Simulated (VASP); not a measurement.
Wanted: the native input for a VASP 6.6.1 run.

```
Task                   : relaxation of cell and atoms
Functional             : PBE
Dispersion             : D3(BJ)
Potentials or basis    : VASP PAW PBE potentials, release 64 (Mg, O)
Cutoff                 : 600 eV
k mesh                 : 10 × 10 × 10
Occupations            : gaussian, width 0.02 eV
Spin                   : no spin polarisation
Dipole correction      : no
Further INCAR settings : ALGO = Normal; EDIFF = 1e-07; IBRION = 2; EDIFFG = -0.002; NSW = 100; ISIF = 3
```

The structure of MgO lies in POSCAR:

```
MgO
1.0
    0.0000000000      2.1245000000      2.1245000000
    2.1245000000      0.0000000000      2.1245000000
    2.1245000000      2.1245000000      0.0000000000
Mg O
1 1
Direct
    0.0000000000      0.0000000000      0.0000000000
    0.5000000000      0.5000000000      0.5000000000
```

These files were run (other wordings do the same):

INCAR

```
  PREC = Accurate
  ENCUT = 600
  EDIFF = 1E-7
  ISMEAR = 0
  SIGMA = 0.02
  LREAL = F
  LASPH = T
  NELM = 120
  ALGO = Normal
  ISIF = 3
  LWAVE = F
  LCHARG = F
  GGA = PE
  IVDW = 12
  IBRION = 2
  NSW = 100
  EDIFFG = -0.002
  GGA_COMPAT = F
  NELMIN = 4
```

KPOINTS

```
regular mesh
0
Gamma
  10 10 10
```

Potentials or basis: VASP PAW PBE potentials, release 64 (Mg, O).

Run with:

```console
$ cat potpaw_PBE.64/Mg/POTCAR potpaw_PBE.64/O/POTCAR > POTCAR
$ mpirun -np 1 vasp_std > vasp.out
```

Results of the run:

```
Relaxed volume                        : 9.25 Å³/atom
Relaxed cell                          : a = 2.969 Å, b = 2.969 Å, c = 2.969 Å, α = 60.00°, β = 60.00°, γ = 60.00°
Space group after relaxing (to 0.1 Å) : Fm-3m (No. 225)
Energy gained by relaxing             : 5.8 meV/atom
Ionic steps                           : 3
Pressure after relaxing               : 0.0 GPa
Band gap on the k mesh                : 4.82 eV
Dispersion energy per atom            : -0.296 eV
```

It took 14 s on 1 thread of Intel Xeon 8481C, with other jobs on the host, peak memory 0.16 GiB.
